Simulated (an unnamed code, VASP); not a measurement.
# Al2B3N5: VASP beside the unnamed code

```xyz
10
Lattice="2.3202 -7.0855 -0.0129 2.3202 7.0855 -0.0129 -1.9489 0.0000 3.2986" Properties=species:S:1:pos:R:3 pbc="T T T"
Al    0.8669   -2.7695    3.2366
Al    0.8669    2.7695    3.2366
B     0.4714    1.2362    0.0092
B     0.8855    0.0000    3.2815
B     0.4714   -1.2362    0.0092
N     1.7034    1.1972    3.2751
N     1.3066    0.0000    0.0003
N     1.7034   -1.1972    3.2751
N     1.0418   -2.5951    0.0511
N     1.0418    2.5951    0.0511
```

Alike in both runs: functional PBE; k mesh 6 × 6 × 8; occupations gaussian, width 0.02 eV; no spin polarisation.

The unnamed code relaxed the structure, and its values are those at the end. VASP's run is a single point on that final structure, the one shown.

|  | VASP | unnamed code |
| --- | --- | --- |
| version | VASP 6.6.1 | unnamed code |
| potentials or method | VASP PAW PBE potentials, release 64 (Al, B, N) | scalar-relativistic, plane waves, PAW |
| plane-wave cutoff (eV) | 520 | 420 |
| valence electrons in the cell | 40 | 40 |

VASP gave:

* gap on the k mesh at the Fermi level (eV): 2.65
* least direct gap on the mesh (eV): 3.27
* pressure (GPa): 0.0
* rms of the force components (eV/Å): 0.008

Problem. What did the unnamed code give for the same quantities?

Solution. gap on the k mesh at the Fermi level (eV): 2.65; least direct gap on the mesh (eV): 3.27; pressure (GPa): 0.0; rms of the force components (eV/Å): 0.002.

Run times:

|  | VASP | unnamed code |
| --- | --- | --- |
| wall time | not given | 97 s |
| run on | 1 core | 1 thread |
| processor | AMD EPYC 9R45 (Zen 5) | AMD EPYC 9R45 (Zen 5) |
| launch command | `mpirun -np 1 vasp_std > vasp.out` | `dft run input.yaml --threads 1 --pin off --max-ram 2560MiB --backend cpu --events-out ev --progress --plain --runs-dir out` |

Each time is that of a single run on a host shared with other jobs, which can slow it. The unnamed code's time covers its whole relaxation, of 8 steps. The unnamed code was a development build.
